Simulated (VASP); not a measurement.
Set up this calculation in VASP 6.6.1, as the native input.

- Task: electric field gradients
- Functional: r2SCAN
- Potentials or basis: VASP PAW PBE potentials, release 64 (Al, O)
- Cutoff: 520 eV
- k mesh: 4 × 12 × 8
- Occupations: fermi-dirac, width 0.05 eV
- Spin: no spin polarisation
- Dipole correction: no
- Further INCAR settings: ALGO = Normal; EDIFF = 1e-08; NBANDS = 42

The system is AlO2.

```
Al O
1.0
     9.44000    0.00000    0.00000
     0.00000    2.84000    0.00000
     0.00000    0.00000    4.42000
Al O
4 8
Direct
  0.14279 0.25000 0.91444
  0.85721 0.75000 0.08556
  0.35721 0.75000 0.41444
  0.64279 0.25000 0.58556
  0.80409 0.25000 0.33954
  0.19591 0.75000 0.66046
  0.69591 0.75000 0.83954
  0.30409 0.25000 0.16046
  0.93989 0.25000 0.83421
  0.06011 0.75000 0.16579
  0.56011 0.75000 0.33421
  0.43989 0.25000 0.66579
```

These files were run (other wordings do the same):

POSCAR

```
AlO2
1.0
    9.4400000000      0.0000000000      0.0000000000
    0.0000000000      2.8400000000      0.0000000000
    0.0000000000      0.0000000000      4.4200000000
Al O
4 8
Direct
    0.1427888884      0.2500000000      0.9144363465
    0.8572111116      0.7500000000      0.0855636535
    0.3572111116      0.7500000000      0.4144363465
    0.6427888884      0.2500000000      0.5855636535
    0.8040939521      0.2500000000      0.3395444387
    0.1959060479      0.7500000000      0.6604555613
    0.6959060479      0.7500000000      0.8395444387
    0.3040939521      0.2500000000      0.1604555613
    0.9398865732      0.2500000000      0.8342114652
    0.0601134268      0.7500000000      0.1657885348
    0.5601134268      0.7500000000      0.3342114652
    0.4398865732      0.2500000000      0.6657885348
```

INCAR.step1

```
SYSTEM = AlO2
  PREC = Accurate
  ENCUT = 520
  ISMEAR = -1
  SIGMA = 0.05
  LREAL = .FALSE.
  LASPH = .TRUE.
  NELM = 100
  NBANDS = 42
  GGA = PE
  ALGO = Normal
  EDIFF = 1E-4
  LWAVE = .TRUE.
  LCHARG = .FALSE.
```

INCAR.step2

```
SYSTEM = AlO2
  PREC = Accurate
  ENCUT = 520
  EDIFF = 1E-8
  ISMEAR = -1
  SIGMA = 0.05
  LREAL = .FALSE.
  LASPH = .TRUE.
  NELM = 100
  ALGO = Normal
  ISIF = 2
  LWAVE = .FALSE.
  LCHARG = .FALSE.
  METAGGA = R2SCAN
  LMIXTAU = .TRUE.
  LEFG = .TRUE.
  NBANDS = 42
  ISTART = 1
```

KPOINTS

```
Automatic mesh
0
G
  4 12 8
  0 0 0
```

Potentials or basis: VASP PAW PBE potentials, release 64 (Al, O).

Launch:

```sh
$ cat potpaw_PBE.64/Al/POTCAR potpaw_PBE.64/O/POTCAR > POTCAR
$ cp INCAR.step1 INCAR
$ mpirun -np 1 vasp_std > vasp.out
$ cp INCAR.step2 INCAR
$ mpirun -np 1 vasp_std > vasp.out
```

Results of the run:

```yaml
Pressure: -9.1 GPa
Largest_force: 0.235 eV/Å
Band_gap_on_the_k_mesh: zero (bands 30 and 31 overlap by 0.29 eV)
Largest_electric_field_gradient_by_atom: Al -5.9; O +40.6, +156.8 (each value once) V/Å²
```

Caveat: the stress differs along the axes, from -14 to -4 GPa; without QUAD_EFG the Cq values of the log hold for a quadrupole moment of 1 mb, not for the nuclei; the PAW data sets were made with another functional, which shifts forces and pressure a little.

Wall time 19 min on 1 thread of Intel(R) Xeon(R) 6975P-C (Granite Rapids), with other jobs on the host, peak memory 0.48 GiB.
